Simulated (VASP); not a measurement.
# BN (P1) in VASP: a series of runs

BN is run at these levels: HSE06, r2SCAN; tasks: single point.

Program: VASP 6.6.1. These are calculated values, not measurements. Logs are shortened: lines on timing, memory, paths and dates and some standing lists are left out, and cuts for length are marked.

## 1. The cell of the first run

The typed cell holds 2 atoms: a = 2.508 Å, b = 2.508 Å, c = 3.274 Å, α = 101.11°, β = 101.11°, γ = 119.81°.

## 2. Single point, HSE06

Input file POSCAR:

```
BN
1.0
    2.5080409239      0.0000000000      0.0000000000
   -1.2467107647      2.1762310413      0.0000000000
   -0.6306650796     -1.0881155206      3.0225400000
N B
1 1
Direct
    0.6685060000      0.3323850000      0.9849990000
    0.9796430000      0.9834990000      0.0018060000
```

Input file INCAR.step1:

```
SYSTEM = BN
PREC = Accurate
ENCUT = 520
EDIFF = 1E-5
ISMEAR = -1
SIGMA = 0.05
LREAL = .FALSE.
LASPH = .TRUE.
NELM = 100
ALGO = Normal
ISIF = 2
LWAVE = .TRUE.
NBANDS = 11
GGA = PE
KPAR = 4
```

Input file INCAR.step2:

```
SYSTEM = BN
PREC = Accurate
ENCUT = 520
EDIFF = 1E-6
ISMEAR = -1
SIGMA = 0.05
LREAL = .FALSE.
LASPH = .TRUE.
NELM = 100
ALGO = Normal
ISIF = 2
LWAVE = .FALSE.
LCHARG = .TRUE.
GGA = PE
LHFCALC = .TRUE.
HFSCREEN = 0.2079
PRECFOCK = Normal
LVHAR = .TRUE.
NBANDS = 11
ISTART = 1
KPAR = 4
```

Input file KPOINTS:

```
Automatic mesh
0
G
  10 10 6
  0 0 0
```

Potentials or basis: VASP PAW PBE potentials, release 64 (N, B).

The run is started by

```console
$ cat potpaw_PBE.64/N/POTCAR potpaw_PBE.64/B/POTCAR > POTCAR
$ cp INCAR.step1 INCAR
$ mpirun -np 4 vasp_std > vasp.out
$ cp INCAR.step2 INCAR
$ mpirun -np 4 vasp_std > vasp.out
```

OUTCAR:

```text
SYSTEM = BN
   PREC = Accurate
   ENCUT = 520
   EDIFF = 1E-6
   ISMEAR = -1
   LREAL = .FALSE.
   LASPH = .TRUE.
   NELM = 100
   ISIF = 2
   GGA = PE
   LHFCALC = .TRUE.
   HFSCREEN = 0.2079
   PRECFOCK = Normal
   ISTART = 1

 ion  position               nearest neighbor table
   1  0.669  0.332  0.985-   2 1.40   2 1.43   2 1.52
   2  0.980  0.983  0.002-   1 1.40   1 1.43   1 1.52

  LATTYP: Found a face centered orthorhombic cell.
 ALAT       =     2.5153400000
 B/A-ratio  =     1.7253460765
 C/A-ratio  =     2.4032854405

  Lattice vectors:

 A1 = (  -1.8773758443,   1.0881155207,   3.0225400000)
 A2 = (   0.6306650796,   1.0881155207,   3.0225400000)
 A3 = (  -1.2467107647,   2.1762310413,   0.0000000000)

Analysis of symmetry for initial positions (statically):
=====================================================================
 Subroutine PRICEL returns:
 Original cell was already a primitive cell.

 Routine SETGRP: Setting up the symmetry group for a
 face centered orthorhombic supercell.

 Subroutine GETGRP returns: Found  1 space group operations
 (whereof  1 operations were pure point group operations)
 out of a pool of  8 trial point group operations.

The static configuration has the point symmetry C_1 .

Analysis of symmetry for dynamics (positions and initial velocities):
=====================================================================
 Subroutine PRICEL returns:
 Original cell was already a primitive cell.

 Routine SETGRP: Setting up the symmetry group for a
 face centered orthorhombic supercell.

 Subroutine GETGRP returns: Found  1 space group operations
 (whereof  1 operations were pure point group operations)
 out of a pool of  8 trial point group operations.

The dynamic configuration has the point symmetry C_1 .

 Subroutine INISYM returns: Found  1 space group operations
 (whereof  1 operations are pure point group operations),
 and found     1 'primitive' translations

----------------------------------------------------------------------------------------

                                     Primitive cell

  volume of cell :      16.4973

  direct lattice vectors                    reciprocal lattice vectors
     2.508040924  0.000000000  0.000000000     0.398717577  0.228415773  0.165423783
    -1.246710765  2.176231041  0.000000000     0.000000000  0.459510034  0.165423783
    -0.630665080 -1.088115521  3.022540000     0.000000000  0.000000000  0.330847565

  length of vectors
     2.508040924  2.508040924  3.273756540     0.488379462  0.488379462  0.330847565

  position of ions in fractional coordinates (direct lattice)
     0.668506000  0.332385000  0.984999000
     0.979643000  0.983499000  0.001806000

  ion indices of the primitive-cell ions
   primitive index   ion index
                 1           1
                 2           2

----------------------------------------------------------------------------------------

 KPOINTS: Automatic mesh

Automatic generation of k-mesh.
 Grid dimensions read from file:
 generate k-points for:   10   10    6

 Generating k-lattice:

  Cartesian coordinates                     Fractional coordinates (reciprocal lattice)
     0.039871758  0.022841577  0.016542378     0.100000000 -0.000000000 -0.000000000
     0.000000000  0.045951003  0.016542378     0.000000000  0.100000000  0.000000000
     0.000000000  0.000000000  0.055141261     0.000000000  0.000000000  0.166666667

  Length of vectors
     0.048837946  0.048837946  0.055141261

  Shift w.r.t. Gamma in fractional coordinates (k-lattice)
     0.000000000  0.000000000  0.000000000

 -----------------------------------------------------------------------------
|                                                                             |
|           W    W    AA    RRRRR   N    N  II  N    N   GGGG   !!!           |
|           W    W   A  A   R    R  NN   N  II  NN   N  G    G  !!!           |
|           W    W  A    A  R    R  N N  N  II  N N  N  G       !!!           |
|           W WW W  AAAAAA  RRRRR   N  N N  II  N  N N  G  GGG   !            |
|           WW  WW  A    A  R   R   N   NN  II  N   NN  G    G                |
|           W    W  A    A  R    R  N    N  II  N    N   GGGG   !!!           |
|                                                                             |
|     Your reciprocal lattice and k-lattice belong to different lattice       |
|     classes:                                                                |
|                                                                             |
|        The reciprocal lattice is body-centered orthorhombic,                |
|        whereas your k-lattice is base-centered monoclinic.                  |
|                                                                             |
|     Results are often still useful ...                                      |
|                                                                             |
 -----------------------------------------------------------------------------

 WARNING: IBZKPT: internal override: KBLOWUP is changed to .FALSE.
      ... skipping the blow-up phase ...

 Subroutine IBZKPT returns following result:
 ===========================================

 Found    304 irreducible k-points:

 Following reciprocal coordinates:
            Coordinates               Weight
  0.000000  0.000000  0.000000      1.000000
  0.100000  0.000000 -0.000000      2.000000
  0.200000  0.000000 -0.000000      2.000000
  0.300000  0.000000  0.000000      2.000000
  0.400000  0.000000 -0.000000      2.000000
  0.500000  0.000000  0.000000      1.000000
[... 16 lines left out ...]
 -0.400000  0.200000  0.000000      2.000000
 -0.300000  0.200000  0.000000      2.000000
 [... further k-points ...]
   k-points           NKPTS =    304   k-points in BZ     NKDIM =    600   number of bands    NBANDS=     11
   number of dos      NEDOS =    301   number of ions     NIONS =      2
   total plane-waves  NPLWV =   9600
   dimension x,y,z NGX =    20 NGY =   20 NGZ =   24
   dimension x,y,z NGXF=    40 NGYF=   40 NGZF=   48
   ions per type =               1   1
   NGX,Y,Z   is equivalent  to a cutoff of  13.26, 13.26, 12.19 a.u.
   NGXF,Y,Z  is equivalent  to a cutoff of  26.51, 26.51, 24.38 a.u.
 SYSTEM =  BN
   PREC   = accura    normal or accurate (medium, high low for compatibility)
   ISTART =      1    job   : 0-new  1-cont  2-samecut
   ICHARG =      0    charge: 1-file 2-atom 10-const
   ISPIN  =      1    spin polarized calculation?
   LNONCOLLINEAR =      F non collinear calculations
   LSORBIT =      F    spin-orbit coupling
   LASPH  =      T    aspherical Exc in radial PAW
   ENCUT  =  520.0 eV  38.22 Ry    6.18 a.u.   4.66  4.66  6.09*2*pi/ulx,y,z
   NELM   =    100;   NELMIN=  2; NELMDL=  0     # of ELM steps
   EDIFF  = 0.1E-05   stopping-criterion for ELM
   LREAL  =      F    real-space projection
   EDIFFG = 0.1E-04   stopping-criterion for IOM
   NSW    =      0    number of steps for IOM
   IBRION =     -1    ionic relax: 0-MD 1-quasi-New 2-CG
   NFREE  =      0    steps in history (QN), initial steepest desc. (CG)
   ISIF   =      2    stress and relaxation
   ISYM   =      3    0-nonsym 1-usesym 2-fastsym
   POTIM  = 0.5000    time-step for ionic-motion
   TEBEG  =    0.0;   TEEND  =   0.0 temperature during run
   PSTRESS=    0.0 pullay stress
   NELECT =       8.0000    total number of electrons
   NUPDOWN=      -1.0000    fix difference up-down
   EMIN   =  10.00;   EMAX   =-10.00  energy-range for DOS
   EFERMI =   0.00;   METHOD = LEGACY
   ISMEAR =    -1;   SIGMA  =   0.05  broadening in eV -4-tet -1-fermi 0-gaus
   EFERMI_NEDOS =   21; number of points for ismear=-14 and -15
   IALGO  =     38    algorithm
   IMIX   =      1    mixing-type and parameters
     AMIX     =   0.40;   BMIX     =  1.00
     AMIX_MAG =   1.60;   BMIX_MAG =  1.00
  volume/ion in A,a.u.               =       8.25        55.66
  Fermi-wavevector in a.u.,A,eV,Ry     =   1.286178  2.430523 22.507475  1.654253
  Thomas-Fermi vector in A             =   2.418268
   LORBIT       =      0    0 simple, 1 ext, 2 COOP (PROOUT), +10 PAW based schemes
   GGA     = PE    functional components
   LHFCALC =     T    Hartree Fock is set to
   PRECFOCK=normal    Normal, Fast or Accurate (Low or Medium for compatibility)
   ENCUT4O =  -1.0   cutoff for four orbital integrals eV
   NKREDX  =     1    reduce k-point grid by
   NKREDY  =     1    reduce k-point grid by
   NKREDZ  =     1    reduce k-point grid by
   AEXX    =    0.2500 exact exchange contribution
   HFSCREEN=    0.2079 screening length (either q_TF or 0.3 A-1)
   HFSCREENC=   0.2079 screening length for correlation (either q_TF or 0.3 A-1)
   ENCUTFOCK=  -1.0 apply spherical cutoff to Coloumb kernel
   IVDW    =     0    specifies the selected vdW correction
   LEPSILON=     F    determine dielectric tensor
   LRPA    =     F    only Hartree local field effects (RPA)
 non-spin polarized calculation
  energy-cutoff  :      520.00
  volume of cell :       16.50
 maximum number of plane-waves:       460
  NGX = 14; NGY = 14; NGZ = 20

 number of electron       8.0000000 magnetization

 Free energy of the ion-electron system (eV)
  ---------------------------------------------------
  ext. energy  EPLUGINS =         0.00000000
  ---------------------------------------------------
  free energy    TOTEN  =       -20.21607940 eV

  energy without entropy =      -20.21607940  energy(sigma->0) =      -20.21607940

 E-fermi :   3.6777     XC(G=0):  -8.8098

 val. band max:        2.6350587481   @ k =   0.4000   0.4000   0.1667
 cond. band min:       6.6339583509   @ k =   0.5000   0.5000   0.5000
 fundamental gap:      3.9988996028
 Fermi energy:         3.6777098567

 k-point     1 :       0.0000    0.0000    0.0000
  band No.  band energies     occupation
      1     -17.4852      2.00000
      2      -1.5380      2.00000
      3      -0.1768      2.00000
      4       1.5944      2.00000
      5       9.3192      0.00000
      6      14.5201      0.00000
      7      16.6573      0.00000
      8      17.7332      0.00000
      9      19.3095      0.00000
     10      29.7133      0.00000
     11      31.5344      0.00000
[... 309 lines left out ...]
 k-point    24 :      -0.3000    0.2000    0.0000
  band No.  band energies     occupation
      1     -16.0312      2.00000
      2      -3.7203      2.00000
      3      -1.4165      2.00000
      4       0.0182      2.00000
      5      11.5439      0.00000
      6      14.1535      0.00000
      7      15.1322      0.00000
      8      20.2347      0.00000
      9      22.4813      0.00000
     10      24.1869      0.00000
     11      29.4522      0.00000

 [... further k-points ...]

------------------------ aborting loop because EDIFF is reached ----------------------------------------

  FORCE on cell =-STRESS in cart. coord.  units (eV):
  Direction    XX          YY          ZZ          XY          YZ          ZX
  --------------------------------------------------------------------------------------
  -------------------------------------------------------------------------------------
  Total       -1.0321924      0.1514266      0.7654319     -0.4927211      0.1236956      0.0591742
  in kB     -100.2442677     14.7062219     74.3370746    -47.8519957     12.0130478      5.7468684
  external PRESSURE =      -3.7336571 kB  Pullay stress =       0.0000000 kB

 VOLUME and BASIS-vectors are now :
 -----------------------------------------------------------------------------
  energy-cutoff  :      520.00
  volume of cell :       16.50
      direct lattice vectors                 reciprocal lattice vectors
     2.508040924  0.000000000  0.000000000     0.398717577  0.228415773  0.165423783
    -1.246710765  2.176231041  0.000000000     0.000000000  0.459510034  0.165423783
    -0.630665080 -1.088115521  3.022540000     0.000000000  0.000000000  0.330847565

 POSITION                                       TOTAL-FORCE (eV/Angst)
 -----------------------------------------------------------------------------------
      0.64105     -0.34845      2.97720        -1.710316     -2.133667      0.644271
      1.22971      2.13836      0.00546         1.710316      2.133667     -0.644271
 -----------------------------------------------------------------------------------
    total drift:                               -0.000115      0.000020     -0.000097

  FREE ENERGIE OF THE ION-ELECTRON SYSTEM (eV)
  ---------------------------------------------------
  free  energy   TOTEN  =       -20.2160794010 eV

  energy  without entropy=      -20.2160794010  energy(sigma->0) =      -20.21607940
```

Run time: 29 min. Hardware: 4 MPI ranks of Intel Xeon Platinum 8488C (Sapphire Rapids), shared host; peak memory 0.28 GiB.

Results:

```
Free energy            : -20.2161 eV
Pressure               : -0.4 GPa
Largest force          : 2.809 eV/Å
Band gap on the k mesh : 4.00 eV (least direct gap 5.99 eV)
```

Forces in eV/Å, atoms in the order of the input:
```
N   -1.710 -2.134  0.644
B    1.710  2.134 -0.644
```

Levels at points of the mesh, in eV from the valence-band top:
```csv
k point,band 1,band 2,band 3,band 4,band 5,band 6,band 7,band 8
"(0.00, 0.00, 0.00)",-20.12,-4.17,-2.81,-1.04,6.68,11.88,14.02,15.10
"(0.50, 0.00, 0.00)",-16.44,-10.01,-5.40,-1.75,6.21,11.01,15.29,18.97
"(0.00, 0.50, 0.00)",-16.60,-10.31,-4.58,-1.17,5.05,11.12,15.59,18.96
"(0.50, 0.50, 0.00)",-16.69,-10.49,-4.75,-0.16,7.75,10.53,13.97,16.06
"(0.00, 0.00, 0.50)",-19.51,-7.68,-2.84,-1.09,11.57,12.62,14.00,14.25
"(0.50, 0.00, 0.50)",-16.43,-10.02,-5.40,-1.64,5.87,11.04,15.58,19.16
"(0.00, 0.50, 0.50)",-16.60,-10.30,-4.58,-1.27,5.27,11.07,15.43,18.84
"(0.50, 0.50, 0.50)",-16.34,-9.92,-4.91,-2.40,4.00,10.62,17.28,21.92
```

Caveat: the stress differs along the axes, from -10 to 7 GPa; the PAW data sets were made with another functional, which shifts forces and pressure a little.

## 3. Single point, r2SCAN

This run uses another cell than the first one, of 8.74 Å³/atom.

Input file POSCAR:

```
BN
1.0
    2.5572306852      0.0000000000      0.0000000000
   -1.2711622815      2.2189130743      0.0000000000
   -0.6430342018     -1.1094565371      3.0818205403
N B
1 1
Direct
    0.6685060000      0.3323850000      0.9849990000
    0.9796430000      0.9834990000      0.0018060000
```

Input file INCAR.step1:

```
ALGO = Normal
EDIFF = 1E-4
ENCUT = 520
GGA = PE
ISMEAR = -1
LASPH = True
LCHARG = False
LREAL = False
LWAVE = True
NBANDS = 11
NELM = 80
PREC = Accurate
SIGMA = 0.05
```

Input file INCAR.step2:

```
ALGO = Normal
EDIFF = 1E-6
ENCUT = 520
ISIF = 2
ISMEAR = -1
ISTART = 1
LASPH = True
LCHARG = False
LMIXTAU = True
LREAL = False
LWAVE = False
METAGGA = R2SCAN
NBANDS = 11
NELM = 80
PREC = Accurate
SIGMA = 0.05
```

Input file KPOINTS:

```
k-points
0
Gamma
  13 13 9
```

Potentials or basis: VASP PAW PBE potentials, release 64 (N, B).

The run is started by

```console
$ cat potpaw_PBE.64/N/POTCAR potpaw_PBE.64/B/POTCAR > POTCAR
$ cp INCAR.step1 INCAR
$ mpirun -np 1 vasp_std > vasp.out
$ cp INCAR.step2 INCAR
$ mpirun -np 1 vasp_std > vasp.out
```

It took 6.1 min on 1 thread of AMD EPYC 9R45 (Zen 5), shared host; peak memory 0.22 GiB.

It converged, with:

```yaml
Free_energy: -19.1041 eV
Pressure: -13.3 GPa
Largest_force: 2.392 eV/Å
Band_gap_on_the_k_mesh: 3.33 eV (least direct gap 5.06 eV)
```

Forces in eV/Å, atoms in the order of the input:
```
N   -1.426 -1.803  0.660
B    1.426  1.803 -0.660
```

Stress tensor (GPa, compression positive):
```
-25.48  -2.53   0.46
 -2.53 -18.90   0.98
  0.46   0.98   4.48
```

Levels at points of the mesh, in eV from the valence-band top:
```tsv
k point	band 1	band 2	band 3	band 4	band 5	band 6	band 7	band 8	band 9
(0.00, 0.00, 0.00)	-18.94	-3.76	-2.63	-0.98	5.67	10.41	12.47	13.35	14.72
```

Caveat: the stress differs along the axes, from -25 to 4 GPa; the PAW data sets were made with another functional, which shifts forces and pressure a little. A k mesh can miss the band edges.
